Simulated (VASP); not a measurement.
# Y (Fd-3m) in VASP: notebook

Runs on Y. Level: PBE. Tasks: single point.

All numbers are computed with VASP 6.6.1; they aren't measurements. Logs are shortened: lines on timing, memory, paths and dates and some standing lists are left out, and cuts for length are marked.

## (1) The cell of the first run

It takes space group Fd-3m (No. 227, cubic). The conventional cell has a = 5.705 Å, b = 5.705 Å, c = 5.705 Å, α = 90.00°, β = 90.00°, γ = 90.00°. Within 3.3 Å of Y (site symmetry -43m) lie 4 Y at 2.47 Å.

This isn't the form of Y at room conditions, which is hcp.

## (2) Single point, PBE (23.21 Å³/atom)

File INCAR:

```
PREC     = Accurate       # precision mode
ENCUT    = 520            # plane-wave cutoff, eV
EDIFF    = 1E-6           # SCF threshold, eV
ISMEAR   = -1             # smearing method
SIGMA    = 0.1            # smearing width, eV
LREAL    = F              # projectors in reciprocal space
LASPH    = T              # aspherical terms in the spheres
NELM     = 80             # most SCF steps
ALGO     = Normal         # electronic algorithm
ISIF     = 2              # what is computed and relaxed
LWAVE    = F              # write WAVECAR
LCHARG   = T              # write CHGCAR
GGA      = PE             # functional
LELF     = T              # ELF
LVHAR    = T            
NBANDS   = 18             # bands
```

File KPOINTS:

```
regular mesh
0
Gamma
  11 11 11
```

File POSCAR:

```
Y
1.0
    0.0000000000      2.8525250456      2.8525250456
    2.8525250456      0.0000000000      2.8525250456
    2.8525250456      2.8525250456      0.0000000000
Y
2
Direct
   -0.1250000000     -0.1250000000     -0.1250000000
    0.1250000000      0.1250000000      0.1250000000
```

Potentials or basis: VASP PAW PBE potentials, release 64 (Y_sv).

Command:

```console
$ cat potpaw_PBE.64/Y_sv/POTCAR > POTCAR
$ mpirun -np 1 vasp_std > vasp.out
```

OUTCAR:

```text
PREC = Accurate
   ENCUT = 520
   EDIFF = 1E-6
   ISMEAR = -1
   LREAL = F
   LASPH = T
   NELM = 80
   ISIF = 2
   GGA = PE

 ion  position               nearest neighbor table
   1  0.875  0.875  0.875-   2 2.47   2 2.47   2 2.47   2 2.47
   2  0.125  0.125  0.125-   1 2.47   1 2.47   1 2.47   1 2.47

  LATTYP: Found a face centered cubic cell.
 ALAT       =     5.7050500912

  Lattice vectors:

 A1 = (   0.0000000000,   2.8525250456,   2.8525250456)
 A2 = (   2.8525250456,   0.0000000000,   2.8525250456)
 A3 = (   2.8525250456,   2.8525250456,   0.0000000000)

Analysis of symmetry for initial positions (statically):
=====================================================================
 Subroutine PRICEL returns:
 Original cell was already a primitive cell.

 Routine SETGRP: Setting up the symmetry group for a
 face centered cubic supercell.

 Subroutine GETGRP returns: Found 48 space group operations
 (whereof 12 operations were pure point group operations)
 out of a pool of 48 trial point group operations.

The static configuration has the point symmetry D_3d.
 The point group associated with its full space group is O_h .

Analysis of symmetry for dynamics (positions and initial velocities):
=====================================================================
 Subroutine PRICEL returns:
 Original cell was already a primitive cell.

 Routine SETGRP: Setting up the symmetry group for a
 face centered cubic supercell.

 Subroutine GETGRP returns: Found 48 space group operations
 (whereof 12 operations were pure point group operations)
 out of a pool of 48 trial point group operations.

The dynamic configuration has the point symmetry D_3d.
 The point group associated with its full space group is O_h .

 Subroutine INISYM returns: Found 48 space group operations
 (whereof 12 operations are pure point group operations),
 and found     1 'primitive' translations

----------------------------------------------------------------------------------------

                                     Primitive cell

  volume of cell :      46.4214

  direct lattice vectors                    reciprocal lattice vectors
     0.000000000  2.852525046  2.852525046    -0.175283299  0.175283299  0.175283299
     2.852525046  0.000000000  2.852525046     0.175283299 -0.175283299  0.175283299
     2.852525046  2.852525046  0.000000000     0.175283299  0.175283299 -0.175283299

  length of vectors
     4.034079606  4.034079606  4.034079606     0.303599579  0.303599579  0.303599579

  position of ions in fractional coordinates (direct lattice)
     0.875000000  0.875000000  0.875000000
     0.125000000  0.125000000  0.125000000

  ion indices of the primitive-cell ions
   primitive index   ion index
                 1           1
                 2           2

----------------------------------------------------------------------------------------

 KPOINTS: regular mesh

Automatic generation of k-mesh.
 Grid dimensions read from file:
 generate k-points for:   11   11   11

 Generating k-lattice:

  Cartesian coordinates                     Fractional coordinates (reciprocal lattice)
    -0.015934845  0.015934845  0.015934845     0.090909091  0.000000000  0.000000000
     0.015934845 -0.015934845  0.015934845     0.000000000  0.090909091  0.000000000
     0.015934845  0.015934845 -0.015934845     0.000000000  0.000000000  0.090909091

  Length of vectors
     0.027599962  0.027599962  0.027599962

  Shift w.r.t. Gamma in fractional coordinates (k-lattice)
     0.000000000  0.000000000  0.000000000

 Subroutine IBZKPT returns following result:
 ===========================================

 Found     56 irreducible k-points:

 Following reciprocal coordinates:
            Coordinates               Weight
  0.000000  0.000000  0.000000      1.000000
  0.090909  0.000000  0.000000      8.000000
  0.181818  0.000000  0.000000      8.000000
  0.272727  0.000000  0.000000      8.000000
  0.363636  0.000000  0.000000      8.000000
  0.454545  0.000000  0.000000      8.000000
[... 16 lines left out ...]
 -0.272727  0.181818  0.000000     24.000000
 -0.181818  0.181818  0.000000     12.000000
 [... further k-points ...]
   k-points           NKPTS =     56   k-points in BZ     NKDIM =     56   number of bands    NBANDS=     18
   number of dos      NEDOS =    301   number of ions     NIONS =      2
   total plane-waves  NPLWV =  27000
   dimension x,y,z NGX =    30 NGY =   30 NGZ =   30
   dimension x,y,z NGXF=    60 NGYF=   60 NGZF=   60
   ions per type =               2
   NGX,Y,Z   is equivalent  to a cutoff of  12.36, 12.36, 12.36 a.u.
   NGXF,Y,Z  is equivalent  to a cutoff of  24.73, 24.73, 24.73 a.u.
 SYSTEM =  unknown system
   PREC   = accura    normal or accurate (medium, high low for compatibility)
   ISTART =      0    job   : 0-new  1-cont  2-samecut
   ICHARG =      2    charge: 1-file 2-atom 10-const
   ISPIN  =      1    spin polarized calculation?
   LNONCOLLINEAR =      F non collinear calculations
   LSORBIT =      F    spin-orbit coupling
   LASPH  =      T    aspherical Exc in radial PAW
   ENCUT  =  520.0 eV  38.22 Ry    6.18 a.u.   7.50  7.50  7.50*2*pi/ulx,y,z
   NELM   =     80;   NELMIN=  2; NELMDL= -5     # of ELM steps
   EDIFF  = 0.1E-05   stopping-criterion for ELM
   LREAL  =      F    real-space projection
   EDIFFG = 0.1E-04   stopping-criterion for IOM
   NSW    =      0    number of steps for IOM
   IBRION =     -1    ionic relax: 0-MD 1-quasi-New 2-CG
   NFREE  =      0    steps in history (QN), initial steepest desc. (CG)
   ISIF   =      2    stress and relaxation
   ISYM   =      2    0-nonsym 1-usesym 2-fastsym
   POTIM  = 0.5000    time-step for ionic-motion
   TEBEG  =    0.0;   TEEND  =   0.0 temperature during run
   PSTRESS=    0.0 pullay stress
   NELECT =      22.0000    total number of electrons
   NUPDOWN=      -1.0000    fix difference up-down
   EMIN   =  10.00;   EMAX   =-10.00  energy-range for DOS
   EFERMI =   0.00;   METHOD = LEGACY
   ISMEAR =    -1;   SIGMA  =   0.10  broadening in eV -4-tet -1-fermi 0-gaus
   EFERMI_NEDOS =   21; number of points for ismear=-14 and -15
   IALGO  =     38    algorithm
   IMIX   =      4    mixing-type and parameters
     AMIX     =   0.40;   BMIX     =  1.00
     AMIX_MAG =   1.60;   BMIX_MAG =  1.00
  volume/ion in A,a.u.               =      23.21       156.63
  Fermi-wavevector in a.u.,A,eV,Ry     =   1.276369  2.411988 22.165495  1.629118
  Thomas-Fermi vector in A             =   2.409029
   LORBIT       =      0    0 simple, 1 ext, 2 COOP (PROOUT), +10 PAW based schemes
   GGA     = PE    functional components
   LHFCALC =     F    Hartree Fock is set to
   AEXX    =    0.0000 exact exchange contribution
   IVDW    =     0    specifies the selected vdW correction
   LEPSILON=     F    determine dielectric tensor
   LRPA    =     F    only Hartree local field effects (RPA)
 non-spin polarized calculation
  energy-cutoff  :      520.00
  volume of cell :       46.42
 maximum number of plane-waves:      1273
 NGX is ok and might be reduce to    30

 number of electron      21.9999998 magnetization

 Free energy of the ion-electron system (eV)
  ---------------------------------------------------
  ext. energy  EPLUGINS =         0.00000000
  ---------------------------------------------------
  free energy    TOTEN  =        -7.53568854 eV

  energy without entropy =       -7.48313016  energy(sigma->0) =       -7.50940935

 E-fermi :   4.8927     XC(G=0): -10.6617

 val. band max:        4.8247165734   @ k =  -0.4545   0.1818   0.0909
 cond. band min:       4.9137362332   @ k =  -0.2727   0.4545   0.1818
 fundamental gap:      0.0890196598
 Fermi energy:         4.8926780493

 k-point     1 :       0.0000    0.0000    0.0000
  band No.  band energies     occupation
      1     -38.8809      2.00000
      2     -36.8338      2.00000
      3     -19.3328      2.00000
      4     -19.3328      2.00000
      5     -19.3328      2.00000
      6     -16.9768      2.00000
[... 10 lines left out ...]
     17       8.7332      0.00000
     18      13.7685      0.00000

 k-point     2 :       0.0909    0.0000    0.0000
  band No.  band energies     occupation
      1     -38.8530      2.00000
      2     -36.8688      2.00000
      3     -19.3629      2.00000
      4     -19.3629      2.00000
      5     -19.3375      2.00000
      6     -16.9600      2.00000
[... 10 lines left out ...]
     17       8.6395      0.00000
     18      13.6919      0.00000

 k-point     3 :       0.1818    0.0000    0.0000
  band No.  band energies     occupation
      1     -38.7731      2.00000
      2     -36.9677      2.00000
      3     -19.4394      2.00000
      4     -19.4394      2.00000
      5     -19.3536      2.00000
      6     -16.9090      2.00000
[... 10 lines left out ...]
     17       8.5267      0.00000
     18      13.4802      0.00000

 k-point     4 :       0.2727    0.0000    0.0000
  band No.  band energies     occupation
      1     -38.6535      2.00000
      2     -37.1120      2.00000
      3     -19.5316      2.00000
      4     -19.5316      2.00000
      5     -19.3819      2.00000
      6     -16.8298      2.00000
[... 10 lines left out ...]
     17       8.8647      0.00000
     18      13.1575      0.00000

 k-point     5 :       0.3636    0.0000    0.0000
  band No.  band energies     occupation
      1     -38.5204      2.00000
      2     -37.2677      2.00000
      3     -19.6097      2.00000
      4     -19.6097      2.00000
      5     -19.4142      2.00000
      6     -16.7455      2.00000
[... 10 lines left out ...]
     17       9.6398      0.00000
     18      12.7170      0.00000

 k-point     6 :       0.4545    0.0000    0.0000
  band No.  band energies     occupation
      1     -38.4232      2.00000
      2     -37.3782      2.00000
      3     -19.6537      2.00000
      4     -19.6537      2.00000
      5     -19.4359      2.00000
      6     -16.6905      2.00000
[... 10 lines left out ...]
     17      10.3715      0.00000
     18      11.7897      0.00000

 k-point     7 :       0.0909    0.0909    0.0000
  band No.  band energies     occupation
      1     -38.8435      2.00000
      2     -36.8806      2.00000
      3     -19.4013      2.00000
      4     -19.4013      2.00000
      5     -19.2776      2.00000
      6     -17.0291      2.00000
[... 10 lines left out ...]
     17       8.6187      0.00000
     18      13.3262      0.00000

 k-point     8 :       0.1818    0.0909    0.0000
  band No.  band energies     occupation
      1     -38.7802      2.00000
      2     -36.9590      2.00000
      3     -19.4823      2.00000
      4     -19.4818      2.00000
      5     -19.2383      2.00000
      6     -17.0519      2.00000
[... 10 lines left out ...]
     17       8.5428      0.00000
     18      12.8843      0.00000
[... 229 lines left out ...]
     17       9.3653      0.00000
     18      11.1727      0.00000

 k-point    20 :       0.4545    0.1818    0.0000
  band No.  band energies     occupation
      1     -38.3807      2.00000
      2     -37.4256      2.00000
      3     -19.9027      2.00000
      4     -19.7659      2.00000
      5     -18.9344      2.00000
      6     -17.2321      2.00000
[... 10 lines left out ...]
     17       9.8274      0.00000
     18      11.3166      0.00000

 k-point    21 :      -0.4545    0.1818    0.0000
  band No.  band energies     occupation
      1     -38.3087      2.00000
      2     -37.5050      2.00000
      3     -19.9670      2.00000
      4     -19.7550      2.00000
      5     -18.9380      2.00000
      6     -17.1893      2.00000
[... 10 lines left out ...]
     17       9.5000      0.00000
     18      11.3956      0.00000

 k-point    22 :      -0.3636    0.1818    0.0000
  band No.  band energies     occupation
      1     -38.3530      2.00000
      2     -37.4563      2.00000
      3     -19.9669      2.00000
      4     -19.7008      2.00000
      5     -18.9808      2.00000
      6     -17.1414      2.00000
[... 10 lines left out ...]
     17       9.8610      0.00000
     18      10.2890      0.00000

 k-point    23 :      -0.2727    0.1818    0.0000
  band No.  band energies     occupation
      1     -38.4755      2.00000
      2     -37.3190      2.00000
      3     -19.8973      2.00000
      4     -19.6161      2.00000
      5     -19.0595      2.00000
      6     -17.0916      2.00000
[... 10 lines left out ...]
     17       8.9741      0.00000
     18      10.7910      0.00000

 k-point    24 :      -0.1818    0.1818    0.0000
  band No.  band energies     occupation
      1     -38.6080      2.00000
      2     -37.1658      2.00000
      3     -19.7665      2.00000
      4     -19.5242      2.00000
      5     -19.1643      2.00000
      6     -17.0342      2.00000
[... 10 lines left out ...]
     17       8.2447      0.00000
     18      11.6706      0.00000

 [... further k-points ...]

------------------------ aborting loop because EDIFF is reached ----------------------------------------

  FORCE on cell =-STRESS in cart. coord.  units (eV):
  Direction    XX          YY          ZZ          XY          YZ          ZX
  --------------------------------------------------------------------------------------
  -------------------------------------------------------------------------------------
  Total        5.9742724      5.9742724      5.9742724     -0.0000000      0.0000000      0.0000000
  in kB      206.1945620    206.1945620    206.1945620     -0.0000000      0.0000000      0.0000000
  external PRESSURE =     206.1945620 kB  Pullay stress =       0.0000000 kB

 VOLUME and BASIS-vectors are now :
 -----------------------------------------------------------------------------
  energy-cutoff  :      520.00
  volume of cell :       46.42
      direct lattice vectors                 reciprocal lattice vectors
     0.000000000  2.852525046  2.852525046    -0.175283299  0.175283299  0.175283299
     2.852525046  0.000000000  2.852525046     0.175283299 -0.175283299  0.175283299
     2.852525046  2.852525046  0.000000000     0.175283299  0.175283299 -0.175283299

 POSITION                                       TOTAL-FORCE (eV/Angst)
 -----------------------------------------------------------------------------------
      4.99192      4.99192      4.99192         0.000000     -0.000000      0.000000
      0.71313      0.71313      0.71313        -0.000000      0.000000     -0.000000
 -----------------------------------------------------------------------------------
    total drift:                               -0.000000      0.000000      0.000000

  FREE ENERGIE OF THE ION-ELECTRON SYSTEM (eV)
  ---------------------------------------------------
  free  energy   TOTEN  =        -7.5356885441 eV

  energy  without entropy=       -7.4831301624  energy(sigma->0) =       -7.50940935
```

Run time: 45 s. Hardware: 1 thread of Intel Xeon 8481C, shared host; peak memory 0.2 GiB.

What came out:

```
Free energy            : -7.5357 eV
Pressure               : 20.6 GPa
Band gap on the k mesh : zero (bands 11 and 12 overlap by 1.35 eV)
```

Levels at points of the mesh, in eV from the Fermi level:
```tsv
k point	band 7	band 8	band 9	band 10	band 11	band 12	band 13	band 14	band 15	band 16
(0.00, 0.00, 0.00)	-21.87	-21.87	-4.32	-1.29	-1.29	0.86	0.86	0.86	3.84	3.84
```

Caveat: the cell stands under pressure.

(Continued in part 2 of 2.)

The gap in the log of VASP goes by the Fermi energy; the results here count the filled bands.